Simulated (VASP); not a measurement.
Zr2B3, 5 atoms in the cell. It takes space group P-3m1 (No. 164, trigonal). Conventional cell: a = 3.976 Å, b = 3.976 Å, c = 4.978 Å, α = 90.00°, β = 90.00°, γ = 120.00°. Zr (site symmetry 3m) has 8 B at 2.30 to 2.61 Å within 3.0 Å. B (site symmetry -3m) has 6 Zr at 2.61 Å and 6 B at 2.64 Å within 3.4 Å. Within 3.0 Å of B (site symmetry 3m) lie 5 Zr at 2.30 to 2.54 Å and 3 B at 2.64 Å. 

| Item | Value |
| --- | --- |
| Program | VASP 6.6.1 |
| Task | single point |
| Functional | r2SCAN |
| Potentials or basis | VASP PAW PBE potentials, release 64 (Zr_sv, B) |
| Cutoff | 520 eV |
| k mesh | 12 × 12 × 8 |
| Occupations | gaussian, width 0.1 eV |
| Spin | no spin polarisation |
| Dipole correction | no |
| Further INCAR settings | ALGO = Normal; EDIFF = 1e-06; NBANDS = 24 |

Potentials or basis: VASP PAW PBE potentials, release 64 (Zr_sv, B).

Run with:

```console
$ cat potpaw_PBE.64/Zr_sv/POTCAR potpaw_PBE.64/B/POTCAR > POTCAR
$ cp INCAR.step1 INCAR
$ mpirun -np 1 vasp_std > vasp.out
$ cp INCAR.step2 INCAR
$ mpirun -np 1 vasp_std > vasp.out
```

Hardware: 1 thread of Intel Xeon 8259CL, on a shared host.

Task: How long does it take, and how much memory?

Result: Run time: 24 min on 1 thread of Intel Xeon 8259CL, with other jobs on the host, peak memory 0.32 GiB. Counts: k points 131.
